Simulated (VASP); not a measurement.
Set up this calculation in VASP 6.6.1, as the native input.

```
Task                   : single point
Functional             : PBE
Dispersion             : D3(BJ)
Potentials or basis    : VASP PAW PBE potentials, release 64 (C, H)
Cutoff                 : 520 eV
k mesh                 : 6 × 6 × 1
Occupations            : gaussian, width 0.1 eV
Spin                   : collinear spin
Starting moments       : [0.0, 0.0, 0.0, 0.0, 0.0, 0.0, 0.0, 0.0, 1.0] μB
Dipole correction      : yes
Further INCAR settings : ALGO = Normal; EDIFF = 1e-06; NBANDS = 30
```

The structure of HC8 lies in POSCAR:

```
HC8
1.0
    4.9313048819      0.0000000000      0.0000000000
   -2.4656524409      4.2706353015      0.0000000000
    0.0000000000      0.0000000000     15.5000331942
C H
8 1
Direct
    0.3333333333      0.1666666667      0.2580650342
    0.3333333333      0.6666666667      0.2580650342
    0.8333333333      0.1666666667      0.2580650342
    0.8333333333      0.6666666666      0.2580650342
    0.1666666667      0.3333333334      0.2580650342
    0.1666666667      0.8333333333      0.2580650342
    0.6666666667      0.3333333334      0.2580650342
    0.6666666667      0.8333333333      0.2580650342
    0.5000000000      0.2500000000      0.3316830101
```

The input as run:

INCAR

```
ALGO = Normal ; DIPOL = 0.5 0.5 0.266
EDIFF = 1E-6 ; ENCUT = 520
GGA = PE ; IDIPOL = 3
ISIF = 2 ; ISMEAR = 0
ISPIN = 2 ; IVDW = 12
LASPH = T ; LCHARG = T
LDIPOL = T ; LELF = T
LORBIT = 11 ; LREAL = F
LVACPOTAV = T ; LVHAR = T
LWAVE = F ; MAGMOM = 0 0 0 0 0 0 0 0 1
NBANDS = 30 ; NELM = 150
PREC = Accurate ; SIGMA = 0.1
```

KPOINTS

```
k-points
0
Gamma
  6 6 1
```

Potentials or basis: VASP PAW PBE potentials, release 64 (C, H).

Run with:

```bash
$ cat potpaw_PBE.64/C/POTCAR potpaw_PBE.64/H/POTCAR > POTCAR
$ mpirun -np 1 vasp_std > vasp.out
```

Results of the run:

```yaml
Largest_force: 1.525 eV/Å
Net_moment: 0.00 μB per cell
Valence_electrons_inside_the_program's_atomic_spheres: C 2.67, 2.65, 2.66 (each value once); H 0.55
Dispersion_energy_per_atom: -0.081 eV
```

Run time: 5.6 min on 1 thread of Intel Xeon 8481C (shared host), peak memory 0.69 GiB.
